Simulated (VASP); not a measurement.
Runs of VASP 6.6.1 on Yb. The structure is that of space group Pm-3m (No. 221), or close to it. The cells are those of the table. This isn't the form of Yb at room conditions, which is fcc.

| cell | k mesh | gap on the mesh (eV) | pressure (GPa) |
| --- | --- | --- | --- |
| a = 3.351 Å, 1 atom | 10 × 10 × 10 | none | (b) |
| a = 3.632 Å, 1 atom | 10 × 10 × 10 | none | (a) |
| a = 3.401 Å, 1 atom | 10 × 10 × 10 | none | -2.2 |
| a = 3.497 Å, 1 atom | 10 × 10 × 10 | none | -0.3 |
| a = 3.497 Å, 1 atom | 9 × 9 × 9 | none | -1.0 |

Alike in all rows: task single point; level BLYP; potentials or basis VASP PAW PBE potentials, release 64 (Yb); no spin polarisation; cutoff (eV) 600; smearing fermi-dirac 0.1 eV.

Problem. Fill in the values left out.

Solution. (a) -0.8; (b) 2.0.

Caveats: the PAW data sets were made with another functional, which shifts forces and pressure a little; spin-orbit coupling is left out, which moves the levels of the heavy elements.

A k mesh can miss the band edges, and the runs leave out spin-orbit coupling on Yb.

A gap of «none» marks levels without a gap at the run's occupations.

Run times: 5 timed runs behind this (BLYP single point) took 90 s to 5.4 min of wall time each (median 3.1 min), on one MPI rank of Intel Xeon (Emerald Rapids) or Intel Xeon 8481C. Launch command: `mpirun -np 1 vasp_std > vasp.out`. The hosts were shared, so the times are rough.
